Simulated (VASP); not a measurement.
# CuPd4 in VASP: notebook, part 2 of 2

VASP 6.6.1. Earlier steps stand in the parts before.

## Step 3: Single point, RPBE

The input, INCAR:

```
  PREC = Accurate
  ENCUT = 520
  EDIFF = 1E-6
  ISMEAR = 0
  SIGMA = 0.1
  LREAL = F
  LASPH = T
  NELM = 120
  ALGO = Normal
  ISIF = 2
  LWAVE = F
  LCHARG = T
  LDIPOL = T
  IDIPOL = 3
  DIPOL = 0.5 0.5 0.504
  GGA = RP
  LELF = T
  LVHAR = T
  LVACPOTAV = T
  NBANDS = 34
  GGA_COMPAT = F
  NELMDL = -8
```

The input, KPOINTS:

```
Automatic mesh
0
Gamma
  12 12 1
```

The input, POSCAR:

```
CuPd4
1.0
    2.8139136283      0.0000000000      0.0000000000
   -1.4069568142      2.4369206862      0.0000000000
    0.0000000000      0.0000000000     25.8926525696
Pd Cu
4 1
Direct
    0.6666666667      0.3333333333      0.3282784557
    0.3333333333      0.6666666667      0.4170121553
    0.0000000000      0.0000000000      0.5057458974
    0.6666666667      0.3333333333      0.5954440418
    0.3333333333      0.6666666667      0.6758252430
```

Potentials or basis: VASP PAW PBE potentials, release 64 (Pd, Cu).

Launch:

```sh
> cat potpaw_PBE.64/Pd/POTCAR potpaw_PBE.64/Cu/POTCAR > POTCAR
> mpirun -np 1 vasp_std > vasp.out
```

OUTCAR:

```text
PREC = Accurate
   ENCUT = 520
   EDIFF = 1E-6
   ISMEAR = 0
   LREAL = F
   LASPH = T
   NELM = 120
   ISIF = 2
   GGA = RP
   NELMDL = -8

 ion  position               nearest neighbor table
   1  0.667  0.333  0.328-   2 2.81   2 2.81   2 2.81
   2  0.333  0.667  0.417-   1 2.81   1 2.81   1 2.81   3 2.81   3 2.81   3 2.81
   3  0.000  0.000  0.506-   2 2.81   2 2.81   2 2.81   4 2.83   4 2.83   4 2.83
   4  0.667  0.333  0.595-   5 2.64   5 2.64   5 2.64   3 2.83   3 2.83   3 2.83
   5  0.333  0.667  0.676-   4 2.64   4 2.64   4 2.64

  LATTYP: Found a hexagonal cell.
 ALAT       =     2.8139136283
 C/A-ratio  =     9.2016515039

  Lattice vectors:

 A1 = (   2.8139136283,   0.0000000000,   0.0000000000)
 A2 = (  -1.4069568142,   2.4369206862,   0.0000000000)
 A3 = (   0.0000000000,   0.0000000000,  25.8926525696)

Analysis of symmetry for initial positions (statically):
=====================================================================
 Subroutine PRICEL returns:
 Original cell was already a primitive cell.

 Routine SETGRP: Setting up the symmetry group for a
 hexagonal supercell.

 Subroutine GETGRP returns: Found  6 space group operations
[... 174 lines left out ...]
 fundamental gap:      0.0245657508
 Fermi energy:         0.8934124082

 k-point     1 :       0.0000    0.0000    0.0000
  band No.  band energies     occupation
      1      -5.5980      2.00000
      2      -4.8819      2.00000
      3      -3.9415      2.00000
      4      -3.6570      2.00000
      5      -3.5395      2.00000
      6      -1.6841      2.00000
[... 692 lines left out ...]
     33       8.4268      0.00000
     34       8.5474      0.00000

------------------------ aborting loop because EDIFF is reached ----------------------------------------

  FORCE on cell =-STRESS in cart. coord.  units (eV):
  Direction    XX          YY          ZZ          XY          YZ          ZX
  --------------------------------------------------------------------------------------
  -------------------------------------------------------------------------------------
  Total       -2.2455010     -2.2455010      0.0191602      0.0000000     -0.0000000     -0.0000000
  in kB      -20.2625986    -20.2625986      0.1728946      0.0000000     -0.0000000     -0.0000000
  external PRESSURE =     -13.4507675 kB  Pullay stress =       0.0000000 kB

 VOLUME and BASIS-vectors are now :
 -----------------------------------------------------------------------------
  energy-cutoff  :      520.00
  volume of cell :      177.55
      direct lattice vectors                 reciprocal lattice vectors
     2.813913628  0.000000000  0.000000000     0.355376935  0.205176969  0.000000000
    -1.406956814  2.436920686  0.000000000     0.000000000  0.410353938  0.000000000
     0.000000000  0.000000000 25.892652570     0.000000000  0.000000000  0.038620995

 POSITION                                       TOTAL-FORCE (eV/Angst)
 -----------------------------------------------------------------------------------
      1.40696      0.81231      8.50000        -0.000000     -0.000000     -0.017486
     -0.00000      1.62461     10.79755        -0.000000      0.000000      0.020230
      0.00000      0.00000     13.09510         0.000000     -0.000000     -0.004191
      1.40696      0.81231     15.41763         0.000000     -0.000000     -0.008971
     -0.00000      1.62461     17.49891        -0.000000     -0.000000      0.010418
 -----------------------------------------------------------------------------------
    total drift:                               -0.000000      0.000000      0.001079

  FREE ENERGIE OF THE ION-ELECTRON SYSTEM (eV)
  ---------------------------------------------------
  free  energy   TOTEN  =       -20.8945004466 eV

  energy  without entropy=      -20.8468471053  energy(sigma->0) =      -20.87067378

 vacuum level on the upper side and lower side of the slab         5.346         5.964
```

OSZICAR:

```text
N       E                     dE             d eps       ncg     rms          rms(c)
DAV:   1     0.401625146021E+03    0.40163E+03   -0.22276E+04  1292   0.142E+03
DAV:   2     0.807483854200E+01   -0.39355E+03   -0.36052E+03  1404   0.324E+02
DAV:   3    -0.228197000364E+02   -0.30895E+02   -0.27563E+02  1552   0.988E+01
DAV:   4    -0.238629945889E+02   -0.10433E+01   -0.10322E+01  1516   0.190E+01
[... 28 lines left out ...]
DAV:  33    -0.208944759874E+02   -0.19930E-04   -0.65285E-06  1196   0.349E-02    0.778E-03
DAV:  34    -0.208944880522E+02   -0.12065E-04   -0.26144E-06  1050   0.769E-03    0.501E-03
DAV:  35    -0.208944935996E+02   -0.55474E-05   -0.52612E-07   936   0.375E-03    0.421E-03
DAV:  36    -0.208944995103E+02   -0.59107E-05   -0.12040E-06   898   0.672E-03    0.567E-04
DAV:  37    -0.208945004466E+02   -0.93632E-06   -0.11976E-07   950   0.330E-03
   1 F= -.20894500E+02 E0= -.20870674E+02  d E =-.476533E-01
```

Wall time 5.1 min (1 thread of Intel Xeon 8481C, shared host); peak memory 0.38 GiB.

Results:

| Item | Value |
| --- | --- |
| Free energy | -20.8945 eV |
| Largest force | 0.020 eV/Å |
| Band gap on the k mesh | zero (an odd number of electrons rules out a gap without spin polarisation) |

Forces on the atoms (eV/Å):
```
Pd   0.000  0.000 -0.017
Pd   0.000  0.000  0.020
Pd   0.000  0.000 -0.004
Pd   0.000  0.000 -0.009
Cu   0.000  0.000  0.010
```

Levels at points of the mesh, in eV from the Fermi level:
| k point | band 22 | band 23 | band 24 | band 25 | band 26 | band 27 | band 28 | band 29 |
| --- | --- | --- | --- | --- | --- | --- | --- | --- |
| (0.00, 0.00, 0.00) | -1.07 | -1.07 | -0.87 | -0.87 | -0.45 | -0.45 | -0.09 | -0.09 |
| (0.50, 0.00, 0.00) | 0.02 | 0.06 | 0.17 | 0.30 | 1.29 | 2.40 | 2.66 | 3.47 |

Caveat: the PAW data sets were made with another functional, which shifts forces and pressure a little.

The gap in the log of VASP goes by the Fermi energy; the results here count the filled bands.